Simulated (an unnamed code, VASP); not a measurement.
## Two plane-wave programs on MgO

INCAR

```
SYSTEM = MgO
PREC = Accurate
ENCUT = 600
EDIFF = 1E-6
ISMEAR = 0
SIGMA = 0.01
LREAL = .False.
LASPH = .True.
NELM = 120
ALGO = Normal
ISIF = 2
LWAVE = .False.
LCHARG = .False.
NBANDS = 16
GGA_COMPAT = .False.
```

Contents of KPOINTS:

```
regular mesh
0
Gamma
  12 12 6
  0 0 0
```

The input POSCAR:

```
MgO
1.0
    3.4265760577      0.0000000000      0.0000000000
   -1.7132880288      2.9675019139      0.0000000000
    0.0000000000      0.0000000000      4.1125883338
Mg O
2 2
Direct
    0.6666666667      0.3333333333      0.7500000000
    0.3333333333      0.6666666667      0.2500000000
    0.6666666667      0.3333333333      0.2500000000
    0.3333333333      0.6666666667      0.7500000000
```

Input for the unnamed code:

```yaml
crystal:
  lattice:
    - [3.4265760577, 0.0, 0.0]
    - [-1.7132880288, 2.9675019139, 0.0]
    - [0.0, 0.0, 4.1125883338]
  atoms:
    - { symbol: Mg, position: [0.6666666667, 0.3333333333, 0.75] }
    - { symbol: Mg, position: [0.3333333333, 0.6666666667, 0.25] }
    - { symbol: O, position: [0.6666666667, 0.3333333333, 0.25] }
    - { symbol: O, position: [0.3333333333, 0.6666666667, 0.75] }
basis:
  ecutwfc: 420
kpoints:
  mp_grid: { grid: [12, 12, 6] }
hamiltonian:
  xc: lda
scf:
  occupations: { method: fixed }
  n_extra_bands: 32
output:
  forces: true
  eigenvalues: true
  stress: true
```

Alike in both runs: task single point; functional LDA; k mesh 12 × 12 × 6; no spin polarisation.

```csv
,VASP,unnamed code
version,VASP 6.6.1,unnamed code
potentials or method,"VASP PAW LDA potentials, release 64 (Mg, O)","scalar-relativistic, plane waves, PAW"
plane-wave cutoff (eV),600,420
occupations,"gaussian, width 0.01 eV",fixed
valence electrons in the cell,16,32
```

The unnamed code gave:

| Item | Value |
| --- | --- |
| gap on the k mesh at the Fermi level (eV) | 3.60 |
| pressure (GPa) | 3.0 |
| traceless stress, the component that is largest in VASP (GPa) | 0.00 |

Estimate VASP's values.

gap on the k mesh at the Fermi level (eV): 3.59; pressure (GPa): 1.0; traceless stress, the component that is largest in VASP (GPa): 0.06.

LDA's correlation is that of Perdew and Zunger in VASP and of Perdew and Wang (1992) in the unnamed code. VASP's potentials hold 16 valence electrons a cell and the unnamed code's 32, so a difference there can come from the potentials and not from the codes.

Time and hardware:

- unnamed code: 3.4 s of wall time on 1 thread of an Intel Xeon Platinum 8488C (Sapphire Rapids), started by `dft run input.yaml --threads 1 --pin off --max-ram 3072MiB --backend cpu --events-out ev --progress --plain --runs-dir out`.

Each time is that of a single run on a shared host, so it is rough. A time includes anything else that the run computed. The unnamed code was a development build. These times show the scale of the cost.
